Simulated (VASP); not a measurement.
Be:

```
CELL_PARAMETERS angstrom
2.28530 0.00000 0.00000
-1.14265 1.97913 0.00000
0.00000 0.00000 3.58420
ATOMIC_POSITIONS crystal
Be 0.33333 0.66667 0.25000
Be 0.66667 0.33333 0.75000
```

| Property | Result |
| --- | --- |
| Program | VASP 6.6.1 |
| Task | relaxation of volume and atoms at fixed shape |
| Functional | PBEsol |
| Potentials or basis | VASP PAW PBE potentials, release 64 (Be) |
| Cutoff | 600 eV |
| k mesh | 12 × 12 × 7 |
| Occupations | methfessel-paxton, width 0.02 eV |
| Spin | no spin polarisation |

At the start: pressure -3.7 GPa; volume 8.11 Å³/atom.

Task: How do energy, volume and symmetry change on relaxing?

Result: Over 3 steps the energy falls by 2.9 meV/atom and the volume is 7.86 Å³/atom (-3.0 %); space group P6_3/mmc (No. 194, to 0.1 Å) before and after.

Step by step:
```tsv
step	energy change (eV)	largest force (eV/Å)	pressure (GPa)	volume (Å³)
1	0.0000	0.0000	-3.65	16.21
2	-0.0057	0.0000	-0.51	15.78
3	-0.0058	0.0000	-0.01	15.72
```

Final structure:
```
Be
1.0
     2.26188    0.00000    0.00000
    -1.13094    1.95885    0.00000
     0.00000    0.00000    3.54747
Be
2
Cartesian
  0.0000 1.3059 0.8869
  1.1309 0.6529 2.6606
```

Caveat: the PAW data sets were made with another functional, which shifts forces and pressure a little.

Timing: the PBEsol cell relaxation behind this (2 atoms in its input) took 13 s of wall time on one MPI rank of Intel Xeon Platinum 8259CL (Skylake/Cascade Lake). Launch command: `mpirun -np 1 vasp_std > vasp.out`. The host was shared with other jobs, which can slow a run.
